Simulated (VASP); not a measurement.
## SiO2: single point with PBE

Crystal: SiO2.

```
Si O
1.0
     4.17730    0.06962    0.06962
     0.06962    4.17730    0.06962
     0.04442    0.04442    2.66520
Si O
2 4
Cartesian
  0.0000 0.0000 0.0000
  2.1457 2.1457 1.4022
  1.2991 1.2991 0.0426
  0.8891 3.4022 1.4022
  2.9478 2.9478 0.0966
  3.4022 0.8891 1.4022
```

| Quantity | Value |
| --- | --- |
| Program | VASP 6.6.1 |
| Task | single point |
| Functional | PBE |
| Potentials or basis | VASP PAW PBE potentials, release 64 (Si, O) |
| Cutoff | 520 eV |
| k mesh | 6 × 6 × 8 |
| Occupations | gaussian, width 0.02 eV |
| Spin | no spin polarisation |

* Pressure: 12.6 GPa
* Largest force: 0.217 eV/Å
* Band gap on the k mesh: 5.54 eV

Forces in eV/Å, atoms in the order of the input:
```
Si   0.000  0.000  0.000
Si   0.000  0.000  0.000
O   -0.054 -0.054  0.203
O    0.125 -0.125  0.000
O    0.054  0.054 -0.203
O   -0.125  0.125  0.000
```

Stress tensor (GPa, compression positive):
```
 11.96 -10.44  -8.34
-10.44  11.96  -8.34
 -8.34  -8.34  13.84
```

Levels at points of the mesh, in eV from the valence-band top:
| k point | band 12 | band 13 | band 14 | band 15 | band 16 | band 17 | band 18 | band 19 | band 20 | band 21 |
| --- | --- | --- | --- | --- | --- | --- | --- | --- | --- | --- |
| (0.00, 0.00, 0.00) | -2.89 | -2.51 | -0.96 | -0.80 | 0.00 | 5.54 | 6.77 | 8.39 | 8.43 | 11.13 |
| (0.50, 0.00, 0.00) | -3.83 | -2.74 | -2.61 | -1.07 | -1.05 | 7.50 | 7.93 | 8.94 | 9.10 | 10.79 |
| (0.50, 0.50, 0.00) | -3.04 | -2.69 | -2.66 | -2.58 | -2.02 | 7.13 | 7.73 | 9.94 | 10.04 | 12.80 |
| (0.00, 0.00, 0.50) | -4.55 | -3.19 | -3.00 | -2.98 | -2.38 | 9.06 | 9.13 | 11.90 | 12.34 | 13.12 |
| (0.50, 0.00, 0.50) | -3.84 | -2.47 | -2.11 | -1.96 | -1.58 | 8.51 | 9.05 | 9.25 | 10.42 | 12.05 |
| (0.50, 0.50, 0.50) | -4.36 | -2.02 | -1.81 | -1.51 | -1.32 | 6.91 | 7.39 | 10.71 | 11.25 | 11.66 |

It took 46 s on 1 thread of AMD EPYC 9R45 96-Core Processor (Zen 5) (shared host), peak memory 0.17 GiB.

Caveat: the cell stands under pressure. A k mesh can miss the band edges.
